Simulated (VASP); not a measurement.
# HfN (Fm-3m) in VASP: elastic constants with LDA

Aim: the elastic constants of HfN with LDA.

Everything below comes from runs of VASP 6.6.1. Logs are shortened: lines on timing, memory, paths and dates and some standing lists are left out, and cuts for length are marked.

### Step 1. The cell of the first run

The structure is cubic, space group Fm-3m (No. 225). The conventional cell has a = 4.512 Å, b = 4.512 Å, c = 4.512 Å, α = 90.00°, β = 90.00°, γ = 90.00°. Hf (site symmetry m-3m) has 6 N at 2.26 Å within 3.0 Å. Within 3.0 Å of N (site symmetry m-3m) lie 6 Hf at 2.26 Å.

### Step 2. Elastic constants, LDA

Input file INCAR:

```
PREC     = Accurate       # precision mode
ENCUT    = 600            # plane-wave cutoff, eV
EDIFF    = 1E-8           # SCF threshold, eV
ISMEAR   = -1             # smearing method
SIGMA    = 0.15           # smearing width, eV
LREAL    = False          # projectors in reciprocal space
LASPH    = True           # aspherical terms in the spheres
NELM     = 100            # most SCF steps
ALGO     = Normal         # electronic algorithm
ISIF     = 3              # what is computed and relaxed
LWAVE    = False          # write WAVECAR
LCHARG   = False          # write CHGCAR
GGA      = CA             # functional
NBANDS   = 14             # bands
IBRION   = 6              # ionic algorithm
NFREE    = 2            
POTIM    = 0.015          # step
NSW      = 1              # ionic steps
```

Input file KPOINTS:

```
regular mesh
0
Gamma
  16 16 16
```

Input file POSCAR:

```
HfN
1.0
    0.0000000000      2.2558601200      2.2558601200
    2.2558601200      0.0000000000      2.2558601200
    2.2558601200      2.2558601200      0.0000000000
Hf N
1 1
Direct
    0.0000000000      0.0000000000      0.0000000000
    0.5000000000      0.5000000000      0.5000000000
```

Potentials or basis: VASP PAW LDA potentials, release 64 (Hf_pv, N).

Run with:

```sh
> cat potpaw_LDA.64/Hf_pv/POTCAR potpaw_LDA.64/N/POTCAR > POTCAR
> mpirun -np 1 vasp_std > vasp.out
```

OUTCAR:

```text
PREC = Accurate
   ENCUT = 600
   EDIFF = 1E-8
   ISMEAR = -1
   LREAL = False
   LASPH = True
   NELM = 100
   ISIF = 3
   GGA = CA
   IBRION = 6
   NFREE = 2
   POTIM = 0.015
   NSW = 1

 ion  position               nearest neighbor table
   1  0.000  0.000  0.000-   2 2.26   2 2.26   2 2.26   2 2.26   2 2.26   2 2.26
   2  0.500  0.500  0.500-   1 2.26   1 2.26   1 2.26   1 2.26   1 2.26   1 2.26

  LATTYP: Found a face centered cubic cell.
 ALAT       =     4.5117202400

  Lattice vectors:

 A1 = (   0.0000000000,   2.2558601200,   2.2558601200)
 A2 = (   2.2558601200,   0.0000000000,   2.2558601200)
 A3 = (   2.2558601200,   2.2558601200,   0.0000000000)

Analysis of symmetry for initial positions (statically):
=====================================================================
 Subroutine PRICEL returns:
 Original cell was already a primitive cell.

 Routine SETGRP: Setting up the symmetry group for a
 face centered cubic supercell.

 Subroutine GETGRP returns: Found 48 space group operations
 (whereof 48 operations were pure point group operations)
 out of a pool of 48 trial point group operations.

The static configuration has the point symmetry O_h .

Analysis of symmetry for dynamics (positions and initial velocities):
=====================================================================
 Subroutine PRICEL returns:
 Original cell was already a primitive cell.

 Routine SETGRP: Setting up the symmetry group for a
 face centered cubic supercell.

 Subroutine GETGRP returns: Found 48 space group operations
 (whereof 48 operations were pure point group operations)
 out of a pool of 48 trial point group operations.

The dynamic configuration has the point symmetry O_h .

 Subroutine INISYM returns: Found 48 space group operations
 (whereof 48 operations are pure point group operations),
 and found     1 'primitive' translations

----------------------------------------------------------------------------------------

                                     Primitive cell

  volume of cell :      22.9597

  direct lattice vectors                    reciprocal lattice vectors
     0.000000000  2.255860120  2.255860120    -0.221644948  0.221644948  0.221644948
     2.255860120  0.000000000  2.255860120     0.221644948 -0.221644948  0.221644948
     2.255860120  2.255860120  0.000000000     0.221644948  0.221644948 -0.221644948

  length of vectors
     3.190267977  3.190267977  3.190267977     0.383900312  0.383900312  0.383900312

  position of ions in fractional coordinates (direct lattice)
     0.000000000  0.000000000  0.000000000
     0.500000000  0.500000000  0.500000000

  ion indices of the primitive-cell ions
   primitive index   ion index
                 1           1
                 2           2

----------------------------------------------------------------------------------------

 KPOINTS: regular mesh

Automatic generation of k-mesh.
 Grid dimensions read from file:
 generate k-points for:   16   16   16

 Generating k-lattice:

  Cartesian coordinates                     Fractional coordinates (reciprocal lattice)
    -0.013852809  0.013852809  0.013852809     0.062500000  0.000000000  0.000000000
     0.013852809 -0.013852809  0.013852809     0.000000000  0.062500000  0.000000000
     0.013852809  0.013852809 -0.013852809     0.000000000  0.000000000  0.062500000

  Length of vectors
     0.023993769  0.023993769  0.023993769

  Shift w.r.t. Gamma in fractional coordinates (k-lattice)
     0.000000000  0.000000000  0.000000000

 Subroutine IBZKPT returns following result:
 ===========================================

 Found    145 irreducible k-points:

 Following reciprocal coordinates:
            Coordinates               Weight
  0.000000  0.000000  0.000000      1.000000
  0.062500  0.000000  0.000000      8.000000
[... 69 lines left out ...]
   IVDW    =     0    specifies the selected vdW correction
   LEPSILON=     F    determine dielectric tensor
   LRPA    =     F    only Hartree local field effects (RPA)
 finite differences with symmetry
 non-spin polarized calculation
  energy-cutoff  :      600.00
  volume of cell :       22.96
 maximum number of plane-waves:       785
 NGX is ok and might be reduce to    28
   NGX = 13   NGY = 13   NGZ = 13

--------------------------------------- Ionic step        1  -------------------------------------------

 number of electron      15.0000002 magnetization

 Free energy of the ion-electron system (eV)
  ---------------------------------------------------
  ext. energy  EPLUGINS =         0.00000000
  ---------------------------------------------------
  free energy    TOTEN  =       -23.87070255 eV

  energy without entropy =      -23.82744224  energy(sigma->0) =      -23.84907240

------------------------ aborting loop because EDIFF is reached ----------------------------------------

  FORCE on cell =-STRESS in cart. coord.  units (eV):
  Direction    XX          YY          ZZ          XY          YZ          ZX
  --------------------------------------------------------------------------------------
  -------------------------------------------------------------------------------------
  Total       -1.3502498     -1.3502498     -1.3502498      0.0000000      0.0000000      0.0000000
  in kB      -94.2232787    -94.2232787    -94.2232787      0.0000000      0.0000000      0.0000000
  external PRESSURE =     -94.2232787 kB  Pullay stress =       0.0000000 kB
[... 89 lines left out ...]
  FREE ENERGIE OF THE ION-ELECTRON SYSTEM (eV)
  ---------------------------------------------------
  free  energy   TOTEN  =       -23.8808117400 eV

  energy  without entropy=      -23.8382948132  energy(sigma->0) =      -23.85955328

[... ionic steps 4 to 14 ...]

--------------------------------------- Ionic step       15  -------------------------------------------

 number of electron      15.0000001 magnetization

------------------------ aborting loop because EDIFF is reached ----------------------------------------
[... 67 lines left out ...]
--------------------------------------- Ionic step       17  -------------------------------------------

 number of electron      15.0000001 magnetization

 Free energy of the ion-electron system (eV)
  ---------------------------------------------------
  ext. energy  EPLUGINS =         0.00000000
  ---------------------------------------------------
  free energy    TOTEN  =       -23.86942406 eV

  energy without entropy =      -23.82614770  energy(sigma->0) =      -23.84778588

 E-fermi :   8.2272     XC(G=0): -13.0011

 val. band max:        8.2186533276   @ k =   0.0000  -0.1250   0.0625
 cond. band min:       8.2335553420   @ k =   0.3750   0.1250   0.0000
 fundamental gap:      0.0149020144
 Fermi energy:         8.2271518433

 k-point     1 :       0.0000    0.0000    0.0000
  band No.  band energies     occupation
      1     -22.6868      2.00000
      2     -22.6865      2.00000
      3     -22.6865      2.00000
      4      -9.0262      2.00000
      5       5.2722      2.00000
      6       5.2722      2.00000
      7       5.2727      2.00000
      8       7.8386      1.86049
      9       7.8429      1.85671
     10       7.8429      1.85671
     11      10.1497      0.00001
     12      10.1548      0.00001
     13      10.2588      0.00000
     14      17.8919      0.00000
[... 377 lines left out ...]
      1     -22.7867      2.00000
      2     -22.7116      2.00000
      3     -22.6886      2.00000
      4      -8.7826      2.00000
      5       4.2507      2.00000
      6       4.5923      2.00000
      7       4.9109      2.00000
      8       7.9887      1.66116
      9       8.0493      1.53202
     10       8.4647      0.34051
     11      10.3395      0.00000
     12      11.1867      0.00000
     13      11.2191      0.00000
     14      18.6878      0.00000

 [... further k-points ...]

------------------------ aborting loop because EDIFF is reached ----------------------------------------

  FORCE on cell =-STRESS in cart. coord.  units (eV):
  Direction    XX          YY          ZZ          XY          YZ          ZX
  --------------------------------------------------------------------------------------
  -------------------------------------------------------------------------------------
  Total       -1.3372348     -1.3495837     -1.3495837      0.0000000      0.0000000      0.0000000
  in kB      -93.3150652    -94.1767974    -94.1767974      0.0000000      0.0000000      0.0000000
  external PRESSURE =     -93.8895533 kB  Pullay stress =       0.0000000 kB
[... 17 lines left out ...]
  FREE ENERGIE OF THE ION-ELECTRON SYSTEM (eV)
  ---------------------------------------------------
  free  energy   TOTEN  =       -23.8694240629 eV

  energy  without entropy=      -23.8261476986  energy(sigma->0) =      -23.84778588

 INTERNAL STRAIN TENSORS FROM STRAINED CELLS
 ============================================

 INTERNAL STRAIN TENSOR FOR ION    1 for displacements in x,y,z  (eV/Angst):
          X           Y           Z          XY          YZ          ZX
  --------------------------------------------------------------------------------
  x    -0.00000     0.00000     0.00000     0.00000    -0.00000    -0.00000
  y    -0.00000     0.00000    -0.00000    -0.00000    -0.00000    -0.00000
  z     0.00000    -0.00000     0.00000     0.00000    -0.00000     0.00000

 INTERNAL STRAIN TENSORS FROM DISPLACED ATOMS
 ============================================

 INTERNAL STRAIN TENSOR FOR ION    1 for displacements in x,y,z  (eV/Angst):
          X           Y           Z          XY          YZ          ZX
  --------------------------------------------------------------------------------
  x     0.00000     0.00000     0.00000     0.00000     0.00000     0.00000
  y     0.00000     0.00000     0.00000     0.00000     0.00000     0.00000
  z     0.00000     0.00000     0.00000     0.00000     0.00000     0.00000

 INTERNAL STRAIN TENSOR FOR ION    2 for displacements in x,y,z  (eV/Angst):
          X           Y           Z          XY          YZ          ZX
  --------------------------------------------------------------------------------
  x     0.00000     0.00000     0.00000     0.00000     0.00000     0.00000
  y     0.00000     0.00000     0.00000     0.00000     0.00000     0.00000
  z     0.00000     0.00000     0.00000     0.00000     0.00000     0.00000

 Eigenvectors and eigenvalues of the dynamical matrix
 ----------------------------------------------------

   1 f  =   14.627630 THz    91.908110 2PiTHz  487.925219 cm-1    60.494990 meV
             X         Y         Z           dx          dy          dz
      0.000000  0.000000  0.000000     0.000000    0.269665    0.000000
      2.255860  2.255860  2.255860     0.000000   -0.962954    0.000000
[... 21 lines left out ...]
   6 f/i=    0.000471 THz     0.002961 2PiTHz    0.015721 cm-1     0.001949 meV
             X         Y         Z           dx          dy          dz
      0.000000  0.000000  0.000000     0.000000    0.000000    0.962954
      2.255860  2.255860  2.255860     0.000000    0.000000    0.269665

--------------------------------------------------------------------------------------------------------

 ELASTIC MODULI CONTR FROM IONIC RELAXATION (kBar)
 Direction    XX          YY          ZZ          XY          YZ          ZX
 --------------------------------------------------------------------------------
 XX           0.0000      0.0000      0.0000      0.0000      0.0000      0.0000
 YY           0.0000      0.0000      0.0000      0.0000      0.0000      0.0000
 ZZ           0.0000      0.0000      0.0000      0.0000      0.0000      0.0000
 XY           0.0000      0.0000      0.0000      0.0000      0.0000      0.0000
 YZ           0.0000      0.0000      0.0000      0.0000      0.0000      0.0000
 ZX           0.0000      0.0000      0.0000      0.0000      0.0000      0.0000
 --------------------------------------------------------------------------------

 TOTAL ELASTIC MODULI (kBar)
 Direction    XX          YY          ZZ          XY          YZ          ZX
 --------------------------------------------------------------------------------
 XX        6021.3795   1125.0252   1125.0252      0.0000      0.0000     -0.0000
 YY        1125.0252   6021.3795   1125.0252      0.0000     -0.0000     -0.0000
 ZZ        1125.0252   1125.0252   6021.3795     -0.0000      0.0000     -0.0000
 XY           0.0000      0.0000     -0.0000   1276.5197     -0.0000      0.0000
 YZ           0.0000     -0.0000      0.0000     -0.0000   1276.5197      0.0000
 ZX          -0.0000     -0.0000     -0.0000      0.0000      0.0000   1276.5197
 --------------------------------------------------------------------------------
```

It took 79 min on 1 thread of Intel Xeon 8259CL, shared host; peak memory 0.78 GiB.

Results:

```
Elastic constants C11, C12, C44 : 593, 103, 128 GPa
Voigt bulk modulus              : 266 GPa
Highest phonon frequency at Γ   : 488 cm⁻¹
```

Phonon frequencies in cm⁻¹ (negative: imaginary):
| q point | frequencies |
| --- | --- |
| (0.000, 0.000, 0.000) | 0 0 0 488 488 488 |

Elastic tensor in Voigt notation (GPa, in the Cartesian axes of the cell as first typed):
```
593 103 103   0   0   0
103 593 103   0   0   0
103 103 593   0   0   0
  0   0   0 128   0   0
  0   0   0   0 128   0
  0   0   0   0   0 128
```

Clamped-ion elastic tensor (GPa):
```
593 103 103   0   0   0
103 593 103   0   0   0
103 103 593   0   0   0
  0   0   0 128   0   0
  0   0   0   0 128   0
  0   0   0   0   0 128
```

Pressure term: the cell is under a tension of 9.4 GPa (a pressure of −9.4 GPa), the mean of the first three numbers on the first "in kB" line of OUTCAR. VASP's IBRION = 6 tables leave the pressure out of the nine constants of the upper-left block (C11, C12, …, C33). This is a convention, and it matters only for a stressed cell: the moduli and the test of stability need the slopes of stress against strain, which include it. So 9.4 GPa was taken from those nine, and the others, such as C44, are unchanged. That makes C11 593 GPa in place of 602, and the Voigt bulk modulus 266 GPa in place of 276. The table in the OUTCAR excerpt is as VASP printed it.

Caveat: the cell is under stress, which shifts elastic constants; spin-orbit coupling is left out, which moves the levels of the heavy elements.
